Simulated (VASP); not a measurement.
# Y (Pm-3m) in VASP: a series of runs

Y is run at these levels: PBE; tasks: electric field gradients.

All numbers are computed with VASP 6.6.1; they aren't measurements. Logs are shortened: lines on timing, memory, paths and dates and some standing lists are left out, and cuts for length are marked.

## 1. The cell of the first run

The structure is cubic, space group Pm-3m (No. 221). Conventional cell: a = 3.266 Å, b = 3.266 Å, c = 3.266 Å, α = 90.00°, β = 90.00°, γ = 90.00°. Within 4.3 Å of Y (site symmetry m-3m) lie 6 Y at 3.27 Å.

This isn't the form of Y at room conditions, which is hcp.

## 2. Electric field gradients, PBE

File INCAR:

```
SYSTEM = Y
ALGO = Normal
EDIFF = 1E-8
ENCUT = 520
GGA = PE
ISIF = 2
ISMEAR = -1
LASPH = .TRUE.
LCHARG = .FALSE.
LEFG = .TRUE.
LREAL = .FALSE.
LWAVE = .FALSE.
NBANDS = 12
NELM = 80
PREC = Accurate
SIGMA = 0.08
```

File KPOINTS:

```
k-points
0
G
  11 11 11
  0 0 0
```

File POSCAR:

```
Y
1.0
    3.2657968366      0.0000000000      0.0000000000
    0.0000000000      3.2657968366      0.0000000000
    0.0000000000      0.0000000000      3.2657968366
Y
1
Direct
    0.0000000000      0.0000000000      0.0000000000
```

Potentials or basis: VASP PAW PBE potentials, release 64 (Y_sv).

On the command line:

```
cat potpaw_PBE.64/Y_sv/POTCAR > POTCAR
mpirun -np 1 vasp_std > vasp.out
```

OUTCAR:

```text
SYSTEM = Y
   EDIFF = 1E-8
   ENCUT = 520
   GGA = PE
   ISIF = 2
   ISMEAR = -1
   LASPH = .TRUE.
   LREAL = .FALSE.
   NELM = 80
   PREC = Accurate

 ion  position               nearest neighbor table
   1  0.000  0.000  0.000-

  LATTYP: Found a simple cubic cell.
 ALAT       =     3.2657968366

  Lattice vectors:

 A1 = (   3.2657968366,   0.0000000000,   0.0000000000)
 A2 = (   0.0000000000,   3.2657968366,   0.0000000000)
 A3 = (   0.0000000000,   0.0000000000,   3.2657968366)

Analysis of symmetry for initial positions (statically):
=====================================================================
 Subroutine PRICEL returns:
 Original cell was already a primitive cell.

 Routine SETGRP: Setting up the symmetry group for a
 simple cubic supercell.

 Subroutine GETGRP returns: Found 48 space group operations
 (whereof 48 operations were pure point group operations)
 out of a pool of 48 trial point group operations.

The static configuration has the point symmetry O_h .

Analysis of symmetry for dynamics (positions and initial velocities):
=====================================================================
 Subroutine PRICEL returns:
 Original cell was already a primitive cell.

 Routine SETGRP: Setting up the symmetry group for a
 simple cubic supercell.

 Subroutine GETGRP returns: Found 48 space group operations
 (whereof 48 operations were pure point group operations)
 out of a pool of 48 trial point group operations.

The dynamic configuration has the point symmetry O_h .

 Subroutine INISYM returns: Found 48 space group operations
 (whereof 48 operations are pure point group operations),
 and found     1 'primitive' translations

----------------------------------------------------------------------------------------

                                     Primitive cell

  volume of cell :      34.8311

  direct lattice vectors                    reciprocal lattice vectors
     3.265796837  0.000000000  0.000000000     0.306203983  0.000000000  0.000000000
     0.000000000  3.265796837  0.000000000     0.000000000  0.306203983  0.000000000
[... 125 lines left out ...]
  ---------------------------------------------------
  free energy    TOTEN  =        -5.66396828 eV

  energy without entropy =       -5.61143000  energy(sigma->0) =       -5.63769914

 E-fermi :   2.7118     XC(G=0):  -9.1502

 val. band max:        2.6947224198   @ k =   0.2727   0.2727   0.0000
 cond. band min:       2.7190798338   @ k =   0.2727   0.0909   0.0909
 fundamental gap:      0.0243574140
 Fermi energy:         2.7117527979

 k-point     1 :       0.0000    0.0000    0.0000
  band No.  band energies     occupation
      1     -40.2998      2.00000
      2     -19.9458      2.00000
      3     -19.9458      2.00000
      4     -19.9458      2.00000
      5      -1.7579      2.00000
      6       2.1075      1.99895
      7       2.1075      1.99895
      8       7.8918      0.00000
      9       7.8918      0.00000
     10       7.8918      0.00000
     11      12.8112      0.00000
     12      12.8112      0.00000
[... 331 lines left out ...]
 k-point    24 :       0.2727    0.0909    0.0909
  band No.  band energies     occupation
      1     -40.2517      2.00000
      2     -20.3409      2.00000
      3     -19.9648      2.00000
      4     -19.9590      2.00000
      5      -0.2089      2.00000
      6       2.7191      0.95424
      7       3.0978      0.01592
      8       5.9433      0.00000
      9       6.0116      0.00000
     10       7.4965      0.00000
     11      10.4713      0.00000
     12      14.1323      0.00000

 [... further k-points ...]

------------------------ aborting loop because EDIFF is reached ----------------------------------------

  FORCE on cell =-STRESS in cart. coord.  units (eV):
  Direction    XX          YY          ZZ          XY          YZ          ZX
  --------------------------------------------------------------------------------------
  -------------------------------------------------------------------------------------
  Total       -0.0058230     -0.0058230     -0.0058230      0.0000000     -0.0000000     -0.0000000
  in kB       -0.2678491     -0.2678491     -0.2678491      0.0000000     -0.0000000     -0.0000000
  external PRESSURE =      -0.2678491 kB  Pullay stress =       0.0000000 kB

 VOLUME and BASIS-vectors are now :
 -----------------------------------------------------------------------------
  energy-cutoff  :      520.00
  volume of cell :       34.83
      direct lattice vectors                 reciprocal lattice vectors
     3.265796837  0.000000000  0.000000000     0.306203983  0.000000000  0.000000000
     0.000000000  3.265796837  0.000000000     0.000000000  0.306203983  0.000000000
     0.000000000  0.000000000  3.265796837     0.000000000  0.000000000  0.306203983

 POSITION                                       TOTAL-FORCE (eV/Angst)
 -----------------------------------------------------------------------------------
      0.00000      0.00000      0.00000         0.000000      0.000000      0.000000
 -----------------------------------------------------------------------------------
    total drift:                                0.000000      0.000000      0.000000

  FREE ENERGIE OF THE ION-ELECTRON SYSTEM (eV)
  ---------------------------------------------------
  free  energy   TOTEN  =        -5.6639682816 eV

  energy  without entropy=       -5.6114300037  energy(sigma->0) =       -5.63769914

 Electric field gradients (V/A^2)
---------------------------------------------------------------------
 ion       V_xx      V_yy      V_zz      V_xy      V_xz      V_yz
---------------------------------------------------------------------
   1       0.000    -0.000    -0.000     0.000    -0.000    -0.000
---------------------------------------------------------------------

 Electric field gradients after diagonalization (V/A^2)
 (convention: |V_zz| > |V_xx| > |V_yy|)
----------------------------------------------------------------------
 ion       V_xx      V_yy      V_zz     asymmetry (V_yy - V_xx)/ V_zz
----------------------------------------------------------------------
   1      -0.000     0.000    -0.000      -0.697
----------------------------------------------------------------------

           NMR quadrupolar parameters

 Cq : quadrupolar parameter    Cq=e*Q*V_zz/h
 eta: asymmetry parameters     (V_yy - V_xx)/ V_zz
 Q  : nuclear electric quadrupole moment in mb (millibarn)
----------------------------------------------------------------------
 ion       Cq(MHz)       eta       Q (mb)
----------------------------------------------------------------------
   1      -0.000      -0.697       1.000
----------------------------------------------------------------------
```

stdout:

```text
POSCAR found type information on POSCAR Y
 POSCAR found :  1 types and       1 ions
 scaLAPACK will be used
 LDA part: xc-table for (Slater+PW92), standard interpolation
 POSCAR, INCAR and KPOINTS ok, starting setup
 FFT: planning ... GRIDC
 FFT: planning ... GRID_SOFT
 FFT: planning ... GRID
 WAVECAR not read
 entering main loop
ion   1
```

It took 31 s on 1 thread of Intel Xeon 8259CL, shared host; peak memory 0.16 GiB.

What came out:

```
Free energy                             : -5.6640 eV
Pressure                                : 0.0 GPa
Band gap on the k mesh                  : zero (an odd number of electrons rules out a gap without spin polarisation)
Largest electric field gradient by atom : under 0.05 V/Å² on every atom
```

## 3. Electric field gradients, PBE (36.57 Å³/atom)

This run uses another cell than the first one, of 36.57 Å³/atom.

File INCAR:

```
PREC = Accurate
ENCUT = 520
EDIFF = 1E-8
ISMEAR = -1
SIGMA = 0.08
LREAL = F
LASPH = T
NELM = 100
ALGO = Normal
ISIF = 2
LWAVE = F
LCHARG = F
GGA = PE
LEFG = T
NBANDS = 12
```

File KPOINTS:

```
regular mesh
0
Gamma
  11 11 11
```

File POSCAR:

```
Y
1.0
    3.3193440068      0.0000000000      0.0000000000
    0.0000000000      3.3193440068      0.0000000000
    0.0000000000      0.0000000000      3.3193440068
Y
1
Direct
    0.0000000000      0.0000000000      0.0000000000
```

Potentials or basis: VASP PAW PBE potentials, release 64 (Y_sv).

On the command line:

```
cat potpaw_PBE.64/Y_sv/POTCAR > POTCAR
mpirun -np 1 vasp_std > vasp.out
```

OUTCAR:

```text
PREC = Accurate
   ENCUT = 520
   EDIFF = 1E-8
   ISMEAR = -1
   LREAL = F
   LASPH = T
   NELM = 100
   ISIF = 2
   GGA = PE

 ion  position               nearest neighbor table
   1  0.000  0.000  0.000-

  LATTYP: Found a simple cubic cell.
 ALAT       =     3.3193440068

  Lattice vectors:

 A1 = (   3.3193440068,   0.0000000000,   0.0000000000)
 A2 = (   0.0000000000,   3.3193440068,   0.0000000000)
 A3 = (   0.0000000000,   0.0000000000,   3.3193440068)

Analysis of symmetry for initial positions (statically):
=====================================================================
 Subroutine PRICEL returns:
 Original cell was already a primitive cell.

 Routine SETGRP: Setting up the symmetry group for a
 simple cubic supercell.

 Subroutine GETGRP returns: Found 48 space group operations
 (whereof 48 operations were pure point group operations)
 out of a pool of 48 trial point group operations.

The static configuration has the point symmetry O_h .

Analysis of symmetry for dynamics (positions and initial velocities):
=====================================================================
 Subroutine PRICEL returns:
 Original cell was already a primitive cell.

 Routine SETGRP: Setting up the symmetry group for a
 simple cubic supercell.

 Subroutine GETGRP returns: Found 48 space group operations
 (whereof 48 operations were pure point group operations)
 out of a pool of 48 trial point group operations.

The dynamic configuration has the point symmetry O_h .

 Subroutine INISYM returns: Found 48 space group operations
 (whereof 48 operations are pure point group operations),
 and found     1 'primitive' translations
[... 160 lines left out ...]
     11      12.2369      0.00000
     12      12.2369      0.00000
[... 331 lines left out ...]
 k-point    24 :       0.2727    0.0909    0.0909
  band No.  band energies     occupation
      1     -40.5830      2.00000
      2     -20.6466      2.00000
      3     -20.3234      2.00000
      4     -20.3187      2.00000
      5      -0.4266      2.00000
      6       2.5070      0.83060
      7       2.8323      0.02406
      8       5.5878      0.00000
      9       5.6415      0.00000
     10       7.0379      0.00000
     11       9.9236      0.00000
     12      13.4845      0.00000

 [... further k-points ...]

------------------------ aborting loop because EDIFF is reached ----------------------------------------

  FORCE on cell =-STRESS in cart. coord.  units (eV):
  Direction    XX          YY          ZZ          XY          YZ          ZX
  --------------------------------------------------------------------------------------
  -------------------------------------------------------------------------------------
  Total       -0.2807415     -0.2807415     -0.2807415     -0.0000000      0.0000000     -0.0000000
  in kB      -12.2987339    -12.2987339    -12.2987339     -0.0000000      0.0000000     -0.0000000
  external PRESSURE =     -12.2987339 kB  Pullay stress =       0.0000000 kB

 VOLUME and BASIS-vectors are now :
 -----------------------------------------------------------------------------
  energy-cutoff  :      520.00
  volume of cell :       36.57
      direct lattice vectors                 reciprocal lattice vectors
     3.319344007  0.000000000  0.000000000     0.301264346  0.000000000  0.000000000
     0.000000000  3.319344007  0.000000000     0.000000000  0.301264346  0.000000000
     0.000000000  0.000000000  3.319344007     0.000000000  0.000000000  0.301264346

 POSITION                                       TOTAL-FORCE (eV/Angst)
 -----------------------------------------------------------------------------------
      0.00000      0.00000      0.00000         0.000000      0.000000      0.000000
 -----------------------------------------------------------------------------------
    total drift:                               -0.000000     -0.000000     -0.000000

  FREE ENERGIE OF THE ION-ELECTRON SYSTEM (eV)
  ---------------------------------------------------
  free  energy   TOTEN  =        -5.6569777061 eV

  energy  without entropy=       -5.6019298597  energy(sigma->0) =       -5.62945378

 Electric field gradients (V/A^2)
---------------------------------------------------------------------
 ion       V_xx      V_yy      V_zz      V_xy      V_xz      V_yz
---------------------------------------------------------------------
   1       0.000    -0.000     0.000    -0.000     0.000    -0.000
---------------------------------------------------------------------

 Electric field gradients after diagonalization (V/A^2)
 (convention: |V_zz| > |V_xx| > |V_yy|)
----------------------------------------------------------------------
 ion       V_xx      V_yy      V_zz     asymmetry (V_yy - V_xx)/ V_zz
----------------------------------------------------------------------
   1      -0.000     0.000     0.000       0.707
----------------------------------------------------------------------

           NMR quadrupolar parameters

 Cq : quadrupolar parameter    Cq=e*Q*V_zz/h
 eta: asymmetry parameters     (V_yy - V_xx)/ V_zz
 Q  : nuclear electric quadrupole moment in mb (millibarn)
----------------------------------------------------------------------
 ion       Cq(MHz)       eta       Q (mb)
----------------------------------------------------------------------
   1       0.000       0.707       1.000
----------------------------------------------------------------------
```

OSZICAR:

```text
N       E                     dE             d eps       ncg     rms          rms(c)
DAV:   1     0.242285905653E+02    0.24229E+02   -0.54221E+03  1344   0.818E+02
DAV:   2    -0.460409022523E+01   -0.28833E+02   -0.27918E+02  1628   0.161E+02
DAV:   3    -0.587183605095E+01   -0.12677E+01   -0.12136E+01  1924   0.209E+01
DAV:   4    -0.589861283992E+01   -0.26777E-01   -0.26694E-01  1556   0.314E+00
DAV:   5    -0.589918437069E+01   -0.57153E-03   -0.57149E-03  1848   0.351E-01    0.182E+01
DAV:   6    -0.569286573304E+01    0.20632E+00   -0.23415E-01  1484   0.299E+00    0.110E+01
DAV:   7    -0.566051905065E+01    0.32347E-01   -0.28717E-01  1640   0.327E+00    0.106E+00
DAV:   8    -0.565740147827E+01    0.31176E-02   -0.46730E-02  1512   0.153E+00    0.297E-01
DAV:   9    -0.565709910140E+01    0.30238E-03   -0.97557E-04  1560   0.265E-01    0.127E-01
DAV:  10    -0.565698961405E+01    0.10949E-03   -0.49967E-04  1556   0.177E-01    0.405E-02
DAV:  11    -0.565697827325E+01    0.11341E-04   -0.69529E-05  1528   0.604E-02    0.185E-02
DAV:  12    -0.565697800670E+01    0.26655E-06   -0.29947E-06  1576   0.139E-02    0.539E-03
DAV:  13    -0.565697780089E+01    0.20581E-06   -0.38184E-07  2004   0.364E-03    0.187E-03
DAV:  14    -0.565697773522E+01    0.65662E-07   -0.19584E-08  1628   0.106E-03    0.565E-04
DAV:  15    -0.565697771366E+01    0.21563E-07   -0.23846E-09   860   0.337E-04    0.504E-05
DAV:  16    -0.565697770613E+01    0.75302E-08   -0.54600E-10   780   0.160E-04
   1 F= -.56569777E+01 E0= -.56294538E+01  d E =-.550478E-01
```

stdout:

```text
POSCAR found type information on POSCAR Y
 POSCAR found :  1 types and       1 ions
 scaLAPACK will be used
 LDA part: xc-table for (Slater+PW92), standard interpolation
 POSCAR, INCAR and KPOINTS ok, starting setup
 FFT: planning ... GRIDC
 FFT: planning ... GRID_SOFT
 FFT: planning ... GRID
 WAVECAR not read
 entering main loop
ion   1
```

It took 47 s on 1 thread of Intel Xeon 8259CL, shared host; peak memory 0.18 GiB.

What came out:

- Free energy: -5.6570 eV
- Pressure: -1.2 GPa
- Band gap on the k mesh: zero (an odd number of electrons rules out a gap without spin polarisation)
- Largest electric field gradient by atom: under 0.05 V/Å² on every atom

Levels at points of the mesh, in eV from the Fermi level:
| k point | band 2 | band 3 | band 4 | band 5 | band 6 | band 7 | band 8 | band 9 | band 10 | band 11 |
| --- | --- | --- | --- | --- | --- | --- | --- | --- | --- | --- |
| (0.00, 0.00, 0.00) | -22.79 | -22.79 | -22.79 | -4.39 | -0.55 | -0.55 | 4.92 | 4.92 | 4.92 | 9.76 |

(Continued in part 2 of 2.)

The gap in the log of VASP goes by the Fermi energy; the results here count the filled bands.